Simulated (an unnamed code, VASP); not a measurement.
**Two plane-wave programs on V4N**

Contents of INCAR:

```
ALGO = Normal ; EDIFF = 1E-6
EDIFFG = -0.04 ; ENCUT = 600
GGA = PE ; IBRION = 2
ISIF = 3 ; ISMEAR = 0
ISPIN = 2 ; LASPH = T
LCHARG = F ; LMAXMIX = 4
LORBIT = 11 ; LREAL = F
LWAVE = F ; MAGMOM = 2 2 2 -2 0
NELM = 150 ; NSW = 90
PREC = Accurate ; SIGMA = 0.1
```

The input KPOINTS:

```
k-points
0
Gamma
  4 4 4
```

The input POSCAR:

```
V4N
1.0
    4.5922440400      0.0000000000      0.0000000000
    0.0000000000      4.5922440400      0.0000000000
    0.0000000000      0.0000000000      4.5922440400
V N
4 1
Direct
    0.2500000000      0.2500000000      0.2500000000
    0.7500000000      0.7500000000      0.2500000000
    0.7500000000      0.2500000000      0.7500000000
    0.2500000000      0.7500000000      0.7500000000
    0.0000000000      0.0000000000      0.0000000000
```

Input for the unnamed code:

```yaml
crystal:
  lattice:
    - [4.59224404, 0.0, 0.0]
    - [0.0, 4.59224404, 0.0]
    - [0.0, 0.0, 4.59224404]
  atoms:
    - { symbol: V, position: [0.25, 0.25, 0.25], spin: 2.0 }
    - { symbol: V, position: [0.75, 0.75, 0.25], spin: 2.0 }
    - { symbol: V, position: [0.75, 0.25, 0.75], spin: 2.0 }
    - { symbol: V, position: [0.25, 0.75, 0.75], spin: -2.0 }
    - { symbol: "N", position: [0.0, 0.0, 0.0] }
basis:
  ecutwfc: 420
kpoints:
  mp_grid: { grid: [4, 4, 4] }
hamiltonian:
  xc: pbe
scf:
  occupations: { method: gaussian, width: 0.1 }
  lower_state_search: "off"
output:
  forces: true
  stress: true
  eigenvalues: true
  populations: true
magnetization:
  spin_polarized: true
relax:
  adjacent_minimum: "off"
  f_tol: 0.04
  max_steps: 70
  cell: { stress_tol: 0.4 }
```

Change from the starting cell: ordered vacancies on the anion sites of cuprite (P-43m, No. 215).

Alike in both runs: task relaxation of cell and atoms; functional PBE; k mesh 4 × 4 × 4; occupations gaussian, width 0.1 eV; collinear spin.

|  | VASP | unnamed code |
| --- | --- | --- |
| version | VASP 6.6.1 | unnamed code |
| potentials or method | VASP PAW PBE potentials, release 64 (V_sv, N), cutoff 600 eV | scalar-relativistic, plane waves, PAW |
| valence electrons in the cell | 57 | 57 |

|  | VASP | unnamed code | unnamed code less VASP |
| --- | --- | --- | --- |
| gap on the k mesh at the Fermi level, each at its own relaxed structure (eV) | none | none | - |
| net moment per atom (μB) | 0.00 | 0.00 | 0.000 |
| relaxed volume (Å³/atom) | 13.22 | 13.19 | -0.025 |
| relaxed cell length with the largest relative difference (Å) | 4.043 | 4.041 | -0.0026 |

A gap of «none» marks a metal or a gap that the smearing closes. The unnamed code's warnings: seeded moment not kept.

Noted on VASP's run: the volume moved by over 15 %.

Run times:

- unnamed code: 213 s of wall time on 1 thread of an Intel Xeon at 2.5 GHz (Skylake/Cascade Lake), started by `dft run input.yaml --threads 1 --pin off --max-ram 2560MiB --backend cpu --events-out ev --progress --plain --runs-dir out`.

Each run was timed once on a host shared with other jobs, which can slow it. The unnamed code's time covers its whole relaxation, of 7 steps. The unnamed code was a development build.
